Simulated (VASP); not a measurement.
Wanted: the native input for a VASP 6.6.1 run.

| Item | Value |
| --- | --- |
| Task | single point |
| Functional | PBE |
| Potentials or basis | VASP PAW PBE potentials, release 64 (In_d, Sb) |
| Cutoff | 520 eV |
| k mesh | 20 × 10 × 20 |
| Occupations | gaussian, width 0.15 eV |
| Spin | no spin polarisation |
| Dipole correction | no |
| Further INCAR settings | ALGO = Normal; EDIFF = 1e-06; NBANDS = 16 |

The structure of InSb lies in POSCAR:

```
InSb
1.0
    2.9364731795      0.0000000000      0.0000000000
    0.0000000000      5.9221348778      0.0000000000
    0.0000000000      0.0000000000      3.0907488640
In Sb
1 1
Direct
    0.0000000000      0.0000000000      0.1245711321
    0.0000000000      0.5000000000      0.1254288679
```

This cell differs from its parent crystal: strain -0.050 along x and y, +0.000 along z.

These files were run (other wordings do the same):

INCAR

```
SYSTEM = InSb
  PREC = Accurate
  ENCUT = 520
  EDIFF = 1E-6
  ISMEAR = 0
  SIGMA = 0.15
  LREAL = .False.
  LASPH = .True.
  NELM = 80
  ALGO = Normal
  ISIF = 2
  LWAVE = .False.
  LCHARG = .True.
  GGA = PE
  LELF = .True.
  LVHAR = .True.
  NBANDS = 16
```

KPOINTS

```
regular mesh
0
Gamma
  20 10 20
  0 0 0
```

Potentials or basis: VASP PAW PBE potentials, release 64 (In_d, Sb).

Run with:

```bash
$ cat potpaw_PBE.64/In_d/POTCAR potpaw_PBE.64/Sb/POTCAR > POTCAR
$ mpirun -np 1 vasp_std > vasp.out
```

It gave:

- Pressure: 5.8 GPa
- Band gap on the k mesh: zero (band 9 reaches 11.42 eV, above the bottom of band 10 at 5.94 eV)

Caveat: the cell differs from its parent crystal (strain -0.050 along x and y, +0.000 along z); spin-orbit coupling is left out, which moves the levels of the heavy elements.

Wall time 4.8 min on 1 thread of AMD EPYC 9R45 96-Core Processor (Zen 5) (shared host), peak memory 0.68 GiB.
